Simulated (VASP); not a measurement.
# Hf4N in VASP: single point with PBE

Aim: the single point of Hf4N with PBE.

Everything below comes from runs of VASP 6.6.1. Logs are shortened: lines on timing, memory, paths and dates and some standing lists are left out, and cuts for length are marked.

## Step 1: The cell of the first run

The typed cell holds 5 atoms: a = 5.842 Å, b = 4.034 Å, c = 4.034 Å, α = 90.45°, β = 90.00°, γ = 90.00°.

The cell was generated, and may not be a known phase.

## Step 2: Single point, PBE

INCAR reads:

```
SYSTEM = Hf4N
ALGO = Normal ; EDIFF = 1E-6
ENCUT = 600 ; GGA = PE
GGA_COMPAT = .FALSE. ; ISIF = 2
ISMEAR = 0 ; LASPH = .TRUE.
LCHARG = .FALSE. ; LREAL = .FALSE.
LWAVE = .FALSE. ; NBANDS = 30
NELM = 120 ; PREC = Accurate
SIGMA = 0.2
```

KPOINTS reads:

```
k-points
0
G
  3 4 4
  0 0 0
```

POSCAR reads:

```
Hf4N
1.0
    5.8424214018      0.0000000000      0.0000000000
    0.0000000000      2.8638103192      2.8415635832
    0.0000000000     -2.8638103192      2.8415635832
Hf N
4 1
Direct
    0.7544495483      0.7197167881      0.2196608997
    0.2455504517      0.2196608997      0.7197167881
    0.7544495483      0.2196608997      0.7197167881
    0.2455504517      0.7197167881      0.2196608997
    0.0000000000      0.2196124845      0.2196124845
```

Potentials or basis: VASP PAW PBE potentials, release 64 (Hf_pv, N).

The run is started by

```console
$ cat potpaw_PBE.64/Hf_pv/POTCAR potpaw_PBE.64/N/POTCAR > POTCAR
$ mpirun -np 1 vasp_std > vasp.out
```

OUTCAR:

```text
SYSTEM = Hf4N
   EDIFF = 1E-6
   ENCUT = 600
   GGA = PE
   ISIF = 2
   ISMEAR = 0
   LASPH = .TRUE.
   LREAL = .FALSE.
   NELM = 120
   PREC = Accurate

 ion  position               nearest neighbor table
   1  0.754  0.720  0.220-   5 2.47   5 2.48   3 2.84   3 2.84   3 2.86   3 2.86   4 2.87   4 2.97

   2  0.246  0.220  0.720-   5 2.47   5 2.48   4 2.84   4 2.84   4 2.86   4 2.86   3 2.87   3 2.97

   3  0.754  0.220  0.720-   5 2.47   5 2.48   1 2.84   1 2.84   1 2.86   1 2.86   2 2.87   2 2.97

   4  0.246  0.720  0.220-   5 2.47   5 2.48   2 2.84   2 2.84   2 2.86   2 2.86   1 2.87   1 2.97

   5  0.000  0.220  0.220-   1 2.47   2 2.47   3 2.47   4 2.47   1 2.48   4 2.48   2 2.48   3 2.48

  LATTYP: Found a base centered orthorhombic cell.
 ALAT       =     5.6831271664
 B/A-ratio  =     1.0078290474
 C/A-ratio  =     1.0280293280

  Lattice vectors:

 A1 = (   0.0000000000,   2.8638103192,   2.8415635832)
 A2 = (   0.0000000000,  -2.8638103192,   2.8415635832)
 A3 = (   5.8424214018,   0.0000000000,   0.0000000000)

Analysis of symmetry for initial positions (statically):
=====================================================================
 Subroutine PRICEL returns:
 Original cell was already a primitive cell.

 Routine SETGRP: Setting up the symmetry group for a
 base centered orthorhombic supercell.

 Subroutine GETGRP returns: Found  4 space group operations
 (whereof  4 operations were pure point group operations)
 out of a pool of  8 trial point group operations.

The static configuration has the point symmetry C_2v.

Analysis of symmetry for dynamics (positions and initial velocities):
=====================================================================
 Subroutine PRICEL returns:
 Original cell was already a primitive cell.

 Routine SETGRP: Setting up the symmetry group for a
 base centered orthorhombic supercell.

 Subroutine GETGRP returns: Found  4 space group operations
 (whereof  4 operations were pure point group operations)
 out of a pool of  8 trial point group operations.

The dynamic configuration has the point symmetry C_2v.

 Subroutine INISYM returns: Found  4 space group operations
 (whereof  4 operations are pure point group operations),
 and found     1 'primitive' translations

----------------------------------------------------------------------------------------

[... 86 lines left out ...]
   NELM   =    120;   NELMIN=  2; NELMDL= -5     # of ELM steps
   EDIFF  = 0.1E-05   stopping-criterion for ELM
   LREAL  =      F    real-space projection
   EDIFFG = 0.1E-04   stopping-criterion for IOM
   NSW    =      0    number of steps for IOM
   IBRION =     -1    ionic relax: 0-MD 1-quasi-New 2-CG
   NFREE  =      0    steps in history (QN), initial steepest desc. (CG)
   ISIF   =      2    stress and relaxation
   ISYM   =      2    0-nonsym 1-usesym 2-fastsym
   POTIM  = 0.5000    time-step for ionic-motion
   TEBEG  =    0.0;   TEEND  =   0.0 temperature during run
   PSTRESS=    0.0 pullay stress
   NELECT =      45.0000    total number of electrons
   NUPDOWN=      -1.0000    fix difference up-down
   EMIN   =  10.00;   EMAX   =-10.00  energy-range for DOS
   EFERMI =   0.00;   METHOD = LEGACY
   ISMEAR =     0;   SIGMA  =   0.20  broadening in eV -4-tet -1-fermi 0-gaus
   EFERMI_NEDOS =   21; number of points for ismear=-14 and -15
   IALGO  =     38    algorithm
   IMIX   =      4    mixing-type and parameters
     AMIX     =   0.40;   BMIX     =  1.00
     AMIX_MAG =   1.60;   BMIX_MAG =  1.00
  volume/ion in A,a.u.               =      19.02       128.34
  Fermi-wavevector in a.u.,A,eV,Ry     =   1.275765  2.410847 22.144536  1.627577
  Thomas-Fermi vector in A             =   2.408459
   LORBIT       =      0    0 simple, 1 ext, 2 COOP (PROOUT), +10 PAW based schemes
   GGA     = PE    functional components
   LHFCALC =     F    Hartree Fock is set to
   AEXX    =    0.0000 exact exchange contribution
   IVDW    =     0    specifies the selected vdW correction
   LEPSILON=     F    determine dielectric tensor
   LRPA    =     F    only Hartree local field effects (RPA)
 non-spin polarized calculation
 Gauss-broadening in eV      SIGMA  =   0.20
  energy-cutoff  :      600.00
  volume of cell :       95.09
 maximum number of plane-waves:      3192
 NGX is ok and might be reduce to    48

 number of electron      44.9999999 magnetization

 Free energy of the ion-electron system (eV)
  ---------------------------------------------------
  ext. energy  EPLUGINS =         0.00000000
  ---------------------------------------------------
  free energy    TOTEN  =       -46.42990188 eV

  energy without entropy =      -46.34576315  energy(sigma->0) =      -46.38783252

 E-fermi :   4.9797     XC(G=0): -11.3395

 val. band max:        4.9771118619   @ k =   0.3333   0.5000   0.2500
 cond. band min:       4.9923277630   @ k =   0.0000   0.2500   0.2500
 fundamental gap:      0.0152159011
 Fermi energy:         4.9796854714

 k-point     1 :       0.0000    0.0000    0.0000
  band No.  band energies     occupation
      1     -26.1147      2.00000
      2     -26.0093      2.00000
      3     -25.9688      2.00000
      4     -25.8823      2.00000
      5     -25.8427      2.00000
      6     -25.7898      2.00000
[... 451 lines left out ...]
     29       8.2314      0.00000
     30       8.2439      0.00000

------------------------ aborting loop because EDIFF is reached ----------------------------------------

  FORCE on cell =-STRESS in cart. coord.  units (eV):
  Direction    XX          YY          ZZ          XY          YZ          ZX
  --------------------------------------------------------------------------------------
  -------------------------------------------------------------------------------------
  Total       -0.4204277     -0.7290965     -0.0592133      0.0000000      0.0000000      0.0000000
  in kB       -7.0839816    -12.2848842     -0.9977126      0.0000000      0.0000000      0.0000000
  external PRESSURE =      -6.7888595 kB  Pullay stress =       0.0000000 kB

 VOLUME and BASIS-vectors are now :
 -----------------------------------------------------------------------------
  energy-cutoff  :      600.00
  volume of cell :       95.09
      direct lattice vectors                 reciprocal lattice vectors
     5.842421402  0.000000000  0.000000000     0.171161909  0.000000000  0.000000000
     0.000000000  2.863810319  2.841563583     0.000000000  0.174592569  0.175959462
     0.000000000 -2.863810319  2.841563583     0.000000000 -0.174592569  0.175959462

 POSITION                                       TOTAL-FORCE (eV/Angst)
 -----------------------------------------------------------------------------------
      4.40781      1.43207      2.66930         0.052691     -0.003864     -0.000218
      1.43461     -1.43207      2.66930        -0.052691      0.003864     -0.000218
      4.40781     -1.43207      2.66930         0.052691      0.003864     -0.000218
      1.43461      1.43207      2.66930        -0.052691     -0.003864     -0.000218
      0.00000      0.00000      1.24809         0.000000      0.000000      0.000873
 -----------------------------------------------------------------------------------
    total drift:                                0.000000     -0.000000     -0.000211

  FREE ENERGIE OF THE ION-ELECTRON SYSTEM (eV)
  ---------------------------------------------------
  free  energy   TOTEN  =       -46.4299018850 eV

  energy  without entropy=      -46.3457631483  energy(sigma->0) =      -46.38783252
```

Run time: 46 s. Hardware: 1 thread of Intel Xeon 8481C, shared host; peak memory 0.22 GiB.

Results:

```
Free energy            : -46.4299 eV
Pressure               : -0.7 GPa
Largest force          : 0.053 eV/Å
Band gap on the k mesh : zero (an odd number of electrons rules out a gap without spin polarisation)
```

Forces in eV/Å, atoms in the order of the input:
```
Hf   0.053 -0.004  0.000
Hf  -0.053  0.004  0.000
Hf   0.053  0.004  0.000
Hf  -0.053 -0.004  0.000
N    0.000  0.000  0.001
```

Stress tensor (GPa, compression positive):
```
-0.71  0.00  0.00
 0.00 -1.23  0.00
 0.00  0.00 -0.10
```

Levels at points of the mesh, in eV from the Fermi level:
```csv
k point,band 19,band 20,band 21,band 22,band 23,band 24,band 25,band 26,band 27,band 28
"(0.00, 0.00, 0.00)",-2.39,-1.83,-1.82,-0.91,-0.80,0.46,0.56,2.12,2.90,3.26
"(0.00, 0.50, 0.00)",-1.24,-1.05,-0.08,0.13,0.21,0.74,0.81,2.04,2.11,2.21
"(0.00, 0.50, 0.50)",-1.06,-0.98,-0.80,-0.74,-0.48,-0.39,-0.14,2.65,2.88,3.25
```

Caveat: the k points lie up to 0.39 Å⁻¹ apart, too coarse for converged energies and pressures of a metal; spin-orbit coupling is left out, which moves the levels of the heavy elements.
